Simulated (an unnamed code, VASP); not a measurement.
# One calculation of Ru, two programs

```
CELL_PARAMETERS angstrom
2.70235 0.00000 0.00000
-1.35117 2.34030 0.00000
0.00000 0.00000 4.26597
ATOMIC_POSITIONS crystal
Ru 0.33333 0.66667 0.25000
Ru 0.66667 0.33333 0.75000
```

Alike in both runs: functional r2SCAN; k mesh 18 × 18 × 10; occupations gaussian, width 0.1 eV; no spin polarisation.

The unnamed code relaxed the structure, and its values are those at the end. VASP's run is a single point on that final structure, the one shown.

|  | VASP | unnamed code |
| --- | --- | --- |
| version | VASP 6.6.1 | unnamed code |
| potentials or method | VASP PAW PBE potentials, release 64 (Ru_pv) | scalar-relativistic, plane waves, PAW |
| plane-wave cutoff (eV) | 520 | 500 |
| valence electrons in the cell | 28 | 32 |

```csv
,VASP,unnamed code,unnamed code less VASP
gap on the k mesh at the Fermi level (eV),none,none,-
pressure (GPa),1.5,0.0,-1.54
```

VASP's potentials were made for PBE, not for r2SCAN. A gap of «none» marks a metal or a gap that the smearing closes. VASP's potentials hold 28 valence electrons a cell and the unnamed code's 32, so a difference there can come from the potentials and not from the codes.

Time and hardware:

|  | unnamed code | VASP |
| --- | --- | --- |
| wall time | 67 s | not given |
| run on | 1 thread | 1 core |
| processor | not recorded | AMD EPYC 7R13 |
| launch command | `dft run input.yaml --threads 1 --pin off --max-ram 2560MiB --backend cpu --events-out ev --progress --plain --runs-dir out` | `mpirun -np 1 vasp_std > vasp.out` |

Each run was timed once on a shared host, so it is rough. The unnamed code's time covers its whole relaxation, of 5 steps. The unnamed code was a development build.
